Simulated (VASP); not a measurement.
Set up this calculation in VASP 6.6.1, as the native input.

```yaml
Task: single point
Functional: PBE
Potentials_or_basis: VASP PAW PBE potentials, release 64 (Ga_d, P)
Cutoff: 500 eV
k_mesh: 8 × 8 × 8
Occupations: gaussian, width 0.02 eV
Spin: no spin polarisation
Dipole_correction: no
Further_INCAR_settings: ALGO = Normal; EDIFF = 1e-06; NBANDS = 16
```

The structure of GaP lies in POSCAR:

```
GaP
1.0
    0.0000000000      2.7532515429      2.7532515429
    2.7532515429      0.0000000000      2.7532515429
    2.7532515429      2.7532515429      0.0000000000
Ga P
1 1
Direct
    0.0000000000      0.0000000000      0.0000000000
    0.2500000000      0.2500000000      0.2500000000
```

The input as run:

INCAR

```
SYSTEM = GaP
  PREC = Accurate
  ENCUT = 500
  EDIFF = 1E-6
  ISMEAR = 0
  SIGMA = 0.02
  LREAL = .False.
  LASPH = .True.
  NELM = 120
  ALGO = Normal
  ISIF = 2
  LWAVE = .False.
  LCHARG = .True.
  GGA = PE
  LELF = .True.
  LVHAR = .True.
  NBANDS = 16
  GGA_COMPAT = .False.
```

KPOINTS

```
regular mesh
0
Gamma
  8 8 8
  0 0 0
```

Potentials or basis: VASP PAW PBE potentials, release 64 (Ga_d, P).

Command:

```bash
$ cat potpaw_PBE.64/Ga_d/POTCAR potpaw_PBE.64/P/POTCAR > POTCAR
$ mpirun -np 1 vasp_std > vasp.out
```

It gave:

* Pressure: -0.1 GPa
* Band gap on the k mesh: 1.57 eV

Run time: 16 s on 1 thread of Intel Xeon 8481C, on a shared host, peak memory 0.16 GiB.
